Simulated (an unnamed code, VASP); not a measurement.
## One calculation of MnS, two programs

Contents of INCAR:

```
SYSTEM = MnS
PREC = Accurate
ENCUT = 520
EDIFF = 1E-6
ISMEAR = 0
SIGMA = 0.15
LREAL = .False.
LASPH = .True.
NELM = 150
ALGO = Normal
ISIF = 2
LWAVE = .False.
LCHARG = .True.
ISPIN = 2
MAGMOM = 4.52 0.12
LORBIT = 11
LMAXMIX = 4
GGA = PS
LELF = .True.
LVHAR = .True.
NBANDS = 20
```

File KPOINTS:

```
regular mesh
0
Gamma
  14 14 14
  0 0 0
```

POSCAR

```
MnS
1.0
    0.0000000000      3.0100000000      2.8000000000
    2.8000000000      0.0000000000      2.8000000000
    2.8000000000      3.0100000000      0.0000000000
Mn S
1 1
Direct
    0.0000000000      0.0000000000      0.0000000000
    0.7500000000      0.7500000000      0.7500000000
```

Input for the unnamed code:

```yaml
crystal:
  lattice:
    - [0.0, 3.01, 2.8]
    - [2.8, 0.0, 2.8]
    - [2.8, 3.01, 0.0]
  atoms:
    - { symbol: Mn, position: [0.0, 0.0, 0.0], spin: 4.52 }
    - { symbol: S, position: [0.75, 0.75, 0.75], spin: 0.12 }
basis:
  ecutwfc: 420
kpoints:
  mp_grid: { grid: [14, 14, 14] }
hamiltonian:
  xc: pbesol
scf:
  occupations: { method: gaussian, width: 0.15 }
output:
  forces: true
  stress: true
  eigenvalues: true
  populations: true
magnetization:
  spin_polarized: true
```

Change from the starting cell: strain +0.0750 x Voigt [0, 1, 0, 0, 0, 0], atoms carried along.

Alike in both runs: task single point; functional PBEsol; k mesh 14 × 14 × 14; occupations gaussian, width 0.15 eV; collinear spin.

|  | VASP | unnamed code |
| --- | --- | --- |
| version | VASP 6.6.1 | unnamed code |
| potentials or method | VASP PAW PBE potentials, release 64 (Mn_pv, S) | scalar-relativistic, plane waves, PAW |
| plane-wave cutoff (eV) | 520 | 420 |
| valence electrons in the cell | 19 | 21 |

```tsv
	VASP	unnamed code	unnamed code less VASP
gap on the k mesh at the Fermi level (eV)	none	none	-
pressure (GPa)	-5.2	-5.3	-0.07
traceless stress, the component that is largest in VASP (GPa)	-1.29	-1.30	-0.014
net moment per atom (μB)	2.49	2.49	0.000
size of the moment on the site where the two differ most (μB)	4.39	4.26	-0.128
```

VASP's potentials were made for PBE, not for PBEsol. Site moments also hang on the region over which each program counts them. A gap of «none» marks a metal or a gap that the smearing closes. VASP's potentials hold 19 valence electrons a cell and the unnamed code's 21, so a difference there can come from the potentials and not from the codes.

Time and hardware:

- unnamed code: 60 s of wall time on 1 thread of an Arm Neoverse V1, started by `dft run input.yaml --threads 1 --pin off --max-ram 2560MiB --backend cpu --events-out ev --progress --plain --runs-dir out`.

Each run was timed once on a shared host, so it is rough. A run may also have computed things that aren't shown. The unnamed code was a development build. These times show the scale of the cost.
